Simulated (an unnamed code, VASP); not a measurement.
One calculation of NaI, two programs

```
CELL_PARAMETERS angstrom
0.00000 3.55734 3.55734
3.55734 0.00000 3.55734
3.55734 3.55734 0.00000
ATOMIC_POSITIONS crystal
Na 0.00000 0.00000 0.00000
I 0.25000 0.25000 0.25000
```

Change from the starting cell: volume scaled by 0.98.

Alike in both runs: task single point; functional PBE; k mesh 10 × 10 × 10; occupations fermi-dirac, width 0.05 eV; no spin polarisation.

|  | VASP | unnamed code |
| --- | --- | --- |
| version | VASP 6.6.1 | unnamed code |
| potentials or method | VASP PAW PBE potentials, release 64 (Na_pv, I), cutoff 520 eV | all-electron LAPW, scalar-relativistic |

```tsv
	VASP	unnamed code	unnamed code less VASP
gap on the k mesh at the Fermi level (eV)	3.80	3.80	+0.003
pressure (GPa)	0.2	0.2	0.00
```

The unnamed code ran all-electron here, and VASP with PAW potentials.

Spin-orbit coupling is off throughout.
